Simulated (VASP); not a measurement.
# Al2Ru (I4/mmm) in VASP: a series of runs, part 2 of 2

VASP 6.6.1.

**5. Single point, PBEsol (12.45 Å³/atom)**

This run uses another cell than the first one, of 12.45 Å³/atom.

INCAR

```
PREC = Accurate
ENCUT = 520
EDIFF = 1E-6
ISMEAR = 0
SIGMA = 0.1
LREAL = F
LASPH = T
NELM = 100
ALGO = Fast
ISIF = 2
LWAVE = F
LCHARG = F
GGA = PS
NBANDS = 17
```

KPOINTS

```
regular mesh
0
Gamma
  18 18 18
```

POSCAR

```
Al2Ru
1.0
   -1.5135600203      1.5135600203      4.0748476847
    1.5135600203     -1.5135600203      4.0748476847
    1.5135600203      1.5135600203     -4.0748476847
Al Ru
2 1
Direct
    0.6609122771      0.6609122771      0.0000000000
    0.3390877229      0.3390877229      0.0000000000
    0.0000000000      0.0000000000      0.0000000000
```

Potentials or basis: VASP PAW PBE potentials, release 64 (Al, Ru_pv).

The run is started by

```console
$ cat potpaw_PBE.64/Al/POTCAR potpaw_PBE.64/Ru_pv/POTCAR > POTCAR
$ mpirun -np 1 vasp_std > vasp.out
```

OUTCAR:

```text
PREC = Accurate
   ENCUT = 520
   EDIFF = 1E-6
   ISMEAR = 0
   LREAL = F
   LASPH = T
   NELM = 100
   ISIF = 2
   GGA = PS

 ion  position               nearest neighbor table
   1  0.661  0.661  0.000-   3 2.51   3 2.51   3 2.51   3 2.51   2 2.59   2 2.59   2 2.59   2 2.59
                             2 2.62   3 2.76
   2  0.339  0.339  0.000-   3 2.51   3 2.51   3 2.51   3 2.51   1 2.59   1 2.59   1 2.59   1 2.59
                             1 2.62   3 2.76
   3  0.000  0.000  0.000-   1 2.51   1 2.51   1 2.51   2 2.51   1 2.51   2 2.51   2 2.51   2 2.51
                             1 2.76   2 2.76

[... 673 lines left out ...]
     17      23.3080      0.00000

 [... further k-points ...]
[... 5 lines left out ...]
  --------------------------------------------------------------------------------------
  -------------------------------------------------------------------------------------
  Total        4.8435320      4.8435320      4.8582453      0.0000000      0.0000000      0.0000000
  in kB      207.8270587    207.8270587    208.4583794      0.0000000      0.0000000      0.0000000
  external PRESSURE =     208.0374990 kB  Pullay stress =       0.0000000 kB

 VOLUME and BASIS-vectors are now :
 -----------------------------------------------------------------------------
  energy-cutoff  :      520.00
  volume of cell :       37.34
      direct lattice vectors                 reciprocal lattice vectors
    -1.513560020  1.513560020  4.074847685     0.000000000  0.330346992  0.122703973
     1.513560020 -1.513560020  4.074847685     0.330346992  0.000000000  0.122703973
     1.513560020  1.513560020 -4.074847685     0.330346992  0.330346992  0.000000000

 POSITION                                       TOTAL-FORCE (eV/Angst)
 -----------------------------------------------------------------------------------
      0.00000      0.00000      5.38623        -0.000000     -0.000000     -0.001467
      0.00000      0.00000      2.76346         0.000000      0.000000      0.001467
      0.00000      0.00000      0.00000         0.000000      0.000000      0.000000
 -----------------------------------------------------------------------------------
    total drift:                               -0.000000     -0.000000      0.000000

  FREE ENERGIE OF THE ION-ELECTRON SYSTEM (eV)
  ---------------------------------------------------
  free  energy   TOTEN  =       -20.1068936488 eV

  energy  without entropy=      -20.1059206865  energy(sigma->0) =      -20.10640717
```

OSZICAR:

```text
N       E                     dE             d eps       ncg     rms          rms(c)
DAV:   1     0.123885274083E+03    0.12389E+03   -0.10684E+04 16496   0.111E+03
DAV:   2    -0.186518381184E+02   -0.14254E+03   -0.13853E+03 18690   0.294E+02
DAV:   3    -0.211285864240E+02   -0.24767E+01   -0.24647E+01 20310   0.398E+01
DAV:   4    -0.211486205852E+02   -0.20034E-01   -0.20027E-01 19585   0.369E+00
DAV:   5    -0.211490471475E+02   -0.42656E-03   -0.42654E-03 21141   0.492E-01    0.166E+01
RMM:   6    -0.204085205141E+02    0.74053E+00   -0.39922E+00 16538   0.148E+01    0.340E+00
RMM:   7    -0.201600899832E+02    0.24843E+00   -0.48523E-01 16524   0.540E+00    0.317E+00
RMM:   8    -0.201098408437E+02    0.50249E-01   -0.66918E-02 17818   0.210E+00    0.481E-01
RMM:   9    -0.201070046036E+02    0.28362E-02   -0.56090E-03 19010   0.560E-01    0.210E-01
RMM:  10    -0.201068792100E+02    0.12539E-03   -0.90890E-04 21187   0.229E-01    0.106E-01
RMM:  11    -0.201068896421E+02   -0.10432E-04   -0.22606E-04 21996   0.102E-01    0.554E-02
RMM:  12    -0.201068946036E+02   -0.49615E-05   -0.48581E-05 23023   0.488E-02    0.218E-02
RMM:  13    -0.201068935520E+02    0.10516E-05   -0.10884E-05 21742   0.263E-02    0.835E-03
RMM:  14    -0.201068936488E+02   -0.96789E-07   -0.37822E-06 17984   0.135E-02
   1 F= -.20106894E+02 E0= -.20106407E+02  d E =-.972962E-03
```

stdout:

```text
POSCAR found type information on POSCAR AlRu
 POSCAR found :  2 types and       3 ions
 scaLAPACK will be used
 -----------------------------------------------------------------------------
|                                                                             |
|                                                                             |
|     You enforced a specific xc type in the INCAR file but a different       |
|     I HOPE YOU KNOW WHAT YOU ARE DOING!                                     |
|                                                                             |
 -----------------------------------------------------------------------------

 LDA part: xc-table for (Slater+PW92), standard interpolation
 POSCAR, INCAR and KPOINTS ok, starting setup
 FFT: planning ... GRIDC
 FFT: planning ... GRID_SOFT
 FFT: planning ... GRID
 WAVECAR not read
 entering main loop
```

It took 3.5 min on 1 thread of Intel Xeon 6975P-C (Granite Rapids), shared host; peak memory 0.44 GiB.

Results:

* Free energy: -20.1069 eV
* Pressure: 20.8 GPa
* Band gap on the k mesh: zero (bands 10 and 11 overlap by 0.17 eV)

Caveat: the cell stands under pressure; the PAW data sets were made with another functional, which shifts forces and pressure a little.

**6. Overview**

```tsv
cell	further INCAR settings	gap on the mesh (eV)	pressure (GPa)
a = 4.746 Å, angles 141.7, 141.7, 55.3°, 3 atoms, atomic positions A	ALGO = Fast; EDIFF = 1e-06; NBANDS = 17	none	1.1
a = 4.764 Å, angles 141.7, 141.7, 55.3°, 3 atoms, atomic positions B	ALGO = Fast; EDIFF = 1e-07; NBANDS = 17	none	-0.9
a = 4.552 Å, angles 141.6, 141.6, 55.4°, 3 atoms, atomic positions C	ALGO = Fast; EDIFF = 1e-07; NBANDS = 17	none	30.3
a = 4.603 Å, angles 141.6, 141.6, 55.4°, 3 atoms, atomic positions D	ALGO = Fast; EDIFF = 1e-06; NBANDS = 17	none	20.8
```

Alike in all rows: task single point; level PBEsol; potentials or basis VASP PAW PBE potentials, release 64 (Al, Ru_pv); no spin polarisation; k mesh 18 × 18 × 18; cutoff (eV) 520; smearing gaussian 0.1 eV.

Caveats: the PAW data sets were made with another functional, which shifts forces and pressure a little; the cell stands under pressure (at least some runs).

Total energies depend on the potentials used, so only differences within one code and one set of settings carry meaning.
